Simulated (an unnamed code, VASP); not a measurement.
Two plane-wave programs on PbI2

INCAR

```
PREC = Accurate ; ENCUT = 500
EDIFF = 1E-7 ; ISMEAR = 0
SIGMA = 0.02 ; LREAL = F
LASPH = T ; NELM = 120
ALGO = Normal ; ISIF = 3
LWAVE = F ; LCHARG = F
GGA = PS ; IBRION = 2
NSW = 100 ; EDIFFG = -0.005
GGA_COMPAT = F ; NELMIN = 4
```

Contents of KPOINTS:

```
Automatic mesh
0
Gamma
  9 9 4
```

File POSCAR:

```
PbI2
1.0
    4.5550018558      0.0000000000      0.0000000000
   -2.2775009279      3.9447473214      0.0000000000
    0.0000000000      0.0000000000      6.9770000000
Pb I
1 2
Direct
    0.0000000000      0.0000000000      0.0000000000
    0.3333333333      0.6666666667      0.2650000000
    0.6666666667      0.3333333333      0.7350000000
```

Input for the unnamed code:

```yaml
crystal:
  lattice:
    - [4.5550018558, 0.0, 0.0]
    - [-2.2775009279, 3.9447473214, 0.0]
    - [0.0, 0.0, 6.977]
  atoms:
    - { symbol: Pb, position: [0.0, 0.0, 0.0] }
    - { symbol: I, position: [0.3333333333, 0.6666666667, 0.265] }
    - { symbol: I, position: [0.6666666667, 0.3333333333, 0.735] }
basis:
  ecutwfc: 420
kpoints:
  mp_grid: { grid: [9, 9, 4] }
hamiltonian:
  xc: pbesol
scf:
  occupations: { method: gaussian, width: 0.02 }
output:
  forces: true
  stress: true
  eigenvalues: true
  write_density: true
  write_potential: true
  elf: true
  volumetric_format: npy
relax:
  adjacent_minimum: "off"
  f_tol: 0.005
  max_steps: 80
  cell: { stress_tol: 0.05 }
```

Alike in both runs: task relaxation of cell and atoms; functional PBEsol; k mesh 9 × 9 × 4; occupations gaussian, width 0.02 eV; no spin polarisation.

|  | VASP | unnamed code |
| --- | --- | --- |
| version | VASP 6.6.1 | unnamed code |
| potentials or method | VASP PAW PBE potentials, release 64 (Pb_d, I) | scalar-relativistic, plane waves, PAW |
| plane-wave cutoff (eV) | 500 | 420 |
| valence electrons in the cell | 28 | 48 |

The unnamed code gave:

```
gap on the k mesh at the Fermi level, each at its own relaxed structure (eV)  : 2.15
relaxed volume (Å³/atom)                                                      : 42.13
relaxed length of the cell vector where the two differ most in proportion (Å) : 7.065
```

Problem. What did VASP give for the same quantities?

Solution. gap on the k mesh at the Fermi level, each at its own relaxed structure (eV): 2.14; relaxed volume (Å³/atom): 42.01; relaxed length of the cell vector where the two differ most in proportion (Å): 7.050.

VASP's potentials were made for PBE, not for PBEsol. VASP's potentials hold 28 valence electrons a cell and the unnamed code's 48, so a difference there can come from the potentials and not from the codes.

Spin-orbit coupling is off throughout.

Wall times: PBEsol cell relaxation in the unnamed code, 21 s on 2 threads of Arm Neoverse V2. Each time covers all that its run computed. The hosts were shared, and the unnamed code was a development build.
